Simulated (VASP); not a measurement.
# Rb (Fm-3m) in VASP: single point with HSE06

Aim: the single point of Rb with HSE06.

Program: VASP 6.6.1. These are calculated values, not measurements. Logs are shortened: lines on timing, memory, paths and dates and some standing lists are left out, and cuts for length are marked.

## (1) The cell of the first run

The structure is cubic, space group Fm-3m (No. 225). Conventional cell: a = 5.694 Å, b = 5.694 Å, c = 5.694 Å, α = 90.00°, β = 90.00°, γ = 90.00°. Rb (site symmetry m-3m) has 12 Rb at 4.03 Å within 5.3 Å.

This isn't the form of Rb at room conditions, which is bcc.

## (2) Single point, HSE06

POSCAR reads:

```
Rb
1.0
    0.0000000000      2.8470630000      2.8470630000
    2.8470630000      0.0000000000      2.8470630000
    2.8470630000      2.8470630000      0.0000000000
Rb
1
Direct
    0.0000000000      0.0000000000      0.0000000000
```

INCAR.step1 reads:

```
  PREC = Accurate
  ENCUT = 400
  EDIFF = 1E-5
  ISMEAR = 0
  SIGMA = 0.0706
  LREAL = F
  LASPH = T
  NELM = 120
  ALGO = Normal
  ISIF = 2
  LWAVE = T
  LCHARG = F
  GGA = PE
  NBANDS = 10
  GGA_COMPAT = F
```

INCAR.step2 reads:

```
  PREC = Accurate
  ENCUT = 400
  EDIFF = 1E-6
  ISMEAR = 0
  SIGMA = 0.0706
  LREAL = F
  LASPH = T
  NELM = 120
  ALGO = Normal
  ISIF = 2
  LWAVE = F
  LCHARG = F
  GGA = PE
  LHFCALC = T
  HFSCREEN = 0.2079
  PRECFOCK = Normal
  ISTART = 1
  NBANDS = 10
  GGA_COMPAT = F
```

KPOINTS reads:

```
regular mesh
0
Gamma
  3 3 3
```

Potentials or basis: VASP PAW PBE potentials, release 64 (Rb_sv).

Command:

```sh
cat potpaw_PBE.64/Rb_sv/POTCAR > POTCAR
cp INCAR.step1 INCAR
mpirun -np 1 vasp_std > vasp.out
cp INCAR.step2 INCAR
mpirun -np 1 vasp_std > vasp.out
```

OUTCAR:

```text
PREC = Accurate
   ENCUT = 400
   EDIFF = 1E-6
   ISMEAR = 0
   LREAL = F
   LASPH = T
   NELM = 120
   ISIF = 2
   GGA = PE
   LHFCALC = T
   HFSCREEN = 0.2079
   PRECFOCK = Normal
   ISTART = 1

 ion  position               nearest neighbor table
   1  0.000  0.000  0.000-

  LATTYP: Found a face centered cubic cell.
 ALAT       =     5.6941260000

  Lattice vectors:

 A1 = (   0.0000000000,   2.8470630000,   2.8470630000)
 A2 = (   2.8470630000,   0.0000000000,   2.8470630000)
 A3 = (   2.8470630000,   2.8470630000,   0.0000000000)

Analysis of symmetry for initial positions (statically):
=====================================================================
 Subroutine PRICEL returns:
 Original cell was already a primitive cell.

 Routine SETGRP: Setting up the symmetry group for a
 face centered cubic supercell.

 Subroutine GETGRP returns: Found 48 space group operations
 (whereof 48 operations were pure point group operations)
 out of a pool of 48 trial point group operations.

The static configuration has the point symmetry O_h .

Analysis of symmetry for dynamics (positions and initial velocities):
=====================================================================
 Subroutine PRICEL returns:
 Original cell was already a primitive cell.

 Routine SETGRP: Setting up the symmetry group for a
 face centered cubic supercell.

 Subroutine GETGRP returns: Found 48 space group operations
 (whereof 48 operations were pure point group operations)
 out of a pool of 48 trial point group operations.

The dynamic configuration has the point symmetry O_h .

 Subroutine INISYM returns: Found 48 space group operations
 (whereof 48 operations are pure point group operations),
 and found     1 'primitive' translations

----------------------------------------------------------------------------------------

                                     Primitive cell

  volume of cell :      46.1553

  direct lattice vectors                    reciprocal lattice vectors
     0.000000000  2.847063000  2.847063000    -0.175619577  0.175619577  0.175619577
     2.847063000  0.000000000  2.847063000     0.175619577 -0.175619577  0.175619577
     2.847063000  2.847063000  0.000000000     0.175619577  0.175619577 -0.175619577

  length of vectors
     4.026355108  4.026355108  4.026355108     0.304182030  0.304182030  0.304182030

  position of ions in fractional coordinates (direct lattice)
     0.000000000  0.000000000  0.000000000

  ion indices of the primitive-cell ions
   primitive index   ion index
[... 66 lines left out ...]
   EFERMI =   0.00;   METHOD = LEGACY
   ISMEAR =     0;   SIGMA  =   0.07  broadening in eV -4-tet -1-fermi 0-gaus
   EFERMI_NEDOS =   21; number of points for ismear=-14 and -15
   IALGO  =     38    algorithm
   IMIX   =      1    mixing-type and parameters
     AMIX     =   0.40;   BMIX     =  1.00
     AMIX_MAG =   1.60;   BMIX_MAG =  1.00
  volume/ion in A,a.u.               =      46.16       311.47
  Fermi-wavevector in a.u.,A,eV,Ry     =   0.949326  1.793966 12.261834  0.901219
  Thomas-Fermi vector in A             =   2.077598
   LORBIT       =      0    0 simple, 1 ext, 2 COOP (PROOUT), +10 PAW based schemes
   GGA     = PE    functional components
   LHFCALC =     T    Hartree Fock is set to
   PRECFOCK=normal    Normal, Fast or Accurate (Low or Medium for compatibility)
   ENCUT4O =  -1.0   cutoff for four orbital integrals eV
   NKREDX  =     1    reduce k-point grid by
   NKREDY  =     1    reduce k-point grid by
   NKREDZ  =     1    reduce k-point grid by
   AEXX    =    0.2500 exact exchange contribution
   HFSCREEN=    0.2079 screening length (either q_TF or 0.3 A-1)
   HFSCREENC=   0.2079 screening length for correlation (either q_TF or 0.3 A-1)
   ENCUTFOCK=  -1.0 apply spherical cutoff to Coloumb kernel
   IVDW    =     0    specifies the selected vdW correction
   LEPSILON=     F    determine dielectric tensor
   LRPA    =     F    only Hartree local field effects (RPA)
 non-spin polarized calculation
 Gauss-broadening in eV      SIGMA  =   0.07
  energy-cutoff  :      400.00
  volume of cell :       46.16
 maximum number of plane-waves:       869
 NGX is ok and might be reduce to    28

 number of electron       9.0000000 magnetization

 Free energy of the ion-electron system (eV)
  ---------------------------------------------------
  ext. energy  EPLUGINS =         0.00000000
  ---------------------------------------------------
  free energy    TOTEN  =        -0.54102966 eV

  energy without entropy =       -0.53397902  energy(sigma->0) =       -0.53750434

 E-fermi :   1.6789     XC(G=0):  -6.2607

 val. band max:        1.6451909181   @ k =   0.3333   0.3333   0.0000
 cond. band min:       3.4337899607   @ k =  -0.3333   0.3333   0.0000
 fundamental gap:      1.7885990426
 Fermi energy:         1.6788626193

 k-point     1 :       0.0000    0.0000    0.0000
  band No.  band energies     occupation
      1     -29.2602      2.00000
      2     -11.8157      2.00000
      3     -11.8157      2.00000
      4     -11.8157      2.00000
      5      -1.1184      2.00000
      6       6.8053      0.00000
      7       6.8053      0.00000
      8       6.8053      0.00000
      9       9.1863      0.00000
     10       9.1863      0.00000
[... 27 lines left out ...]
 k-point     4 :      -0.3333    0.3333    0.0000
  band No.  band energies     occupation
      1     -29.1560      2.00000
      2     -12.3690      2.00000
      3     -12.3544      2.00000
      4     -11.9953      2.00000
      5       3.4338      0.00000
      6       3.7741      0.00000
      7       4.9063      0.00000
      8       7.7370      0.00000
      9       9.1721      0.00000
     10       9.9132      0.00000

------------------------ aborting loop because EDIFF is reached ----------------------------------------

  FORCE on cell =-STRESS in cart. coord.  units (eV):
  Direction    XX          YY          ZZ          XY          YZ          ZX
  --------------------------------------------------------------------------------------
  -------------------------------------------------------------------------------------
  Total        1.8344634      1.8344634      1.8344634      0.0000000      0.0000000      0.0000000
  in kB       63.6793167     63.6793167     63.6793167      0.0000000      0.0000000      0.0000000
  external PRESSURE =      63.6793167 kB  Pullay stress =       0.0000000 kB

 VOLUME and BASIS-vectors are now :
 -----------------------------------------------------------------------------
  energy-cutoff  :      400.00
  volume of cell :       46.16
      direct lattice vectors                 reciprocal lattice vectors
     0.000000000  2.847063000  2.847063000    -0.175619577  0.175619577  0.175619577
     2.847063000  0.000000000  2.847063000     0.175619577 -0.175619577  0.175619577
     2.847063000  2.847063000  0.000000000     0.175619577  0.175619577 -0.175619577

 POSITION                                       TOTAL-FORCE (eV/Angst)
 -----------------------------------------------------------------------------------
      0.00000      0.00000      0.00000         0.000000      0.000000      0.000000
 -----------------------------------------------------------------------------------
    total drift:                                0.000000      0.000000     -0.000000

  FREE ENERGIE OF THE ION-ELECTRON SYSTEM (eV)
  ---------------------------------------------------
  free  energy   TOTEN  =        -0.5410296644 eV

  energy  without entropy=       -0.5339790159  energy(sigma->0) =       -0.53750434
```

OUTCAR.step1:

```text
PREC = Accurate
   ENCUT = 400
   EDIFF = 1E-5
   ISMEAR = 0
   LREAL = F
   LASPH = T
[... 245 lines left out ...]

 POSITION                                       TOTAL-FORCE (eV/Angst)
 -----------------------------------------------------------------------------------
      0.00000      0.00000      0.00000        -0.000000     -0.000000      0.000000
 -----------------------------------------------------------------------------------
    total drift:                               -0.000000      0.000000     -0.000000

  FREE ENERGIE OF THE ION-ELECTRON SYSTEM (eV)
  ---------------------------------------------------
  free  energy   TOTEN  =        -0.5216993930 eV

  energy  without entropy=       -0.5146487446  energy(sigma->0) =       -0.51817407
```

OSZICAR.step1:

```text
N       E                     dE             d eps       ncg     rms          rms(c)
DAV:   1     0.298073141403E+02    0.29807E+02   -0.33277E+03    80   0.593E+02
DAV:   2     0.631614895311E+00   -0.29176E+02   -0.28904E+02   110   0.116E+02
DAV:   3    -0.479815848311E+00   -0.11114E+01   -0.11102E+01    98   0.226E+01
DAV:   4    -0.529527092730E+00   -0.49711E-01   -0.49702E-01   116   0.340E+00
DAV:   5    -0.529717591179E+00   -0.19050E-03   -0.19050E-03    84   0.292E-01    0.246E+00
DAV:   6    -0.522203962275E+00    0.75136E-02   -0.12894E-02    86   0.641E-01    0.159E+00
DAV:   7    -0.521751311515E+00    0.45265E-03   -0.21390E-02    98   0.845E-01    0.227E-01
DAV:   8    -0.521698972402E+00    0.52339E-04   -0.20300E-03   102   0.289E-01    0.287E-02
DAV:   9    -0.521699393013E+00   -0.42061E-06   -0.61864E-05   100   0.489E-02
   1 F= -.52169939E+00 E0= -.51817407E+00  d E =-.705065E-02
```

Wall time 24 s (1 thread of AMD EPYC 7R13 (Zen 3), shared host); peak memory 0.22 GiB.

What came out:

- Free energy: -0.5410 eV
- Pressure: 6.4 GPa
- Band gap on the k mesh: zero (an odd number of electrons rules out a gap without spin polarisation)

Caveat: the k points lie up to 0.64 Å⁻¹ apart, too coarse for converged energies and pressures of a metal; the PAW data sets were made with another functional, which shifts forces and pressure a little.

The gap in the log of VASP goes by the Fermi energy; the results here count the filled bands.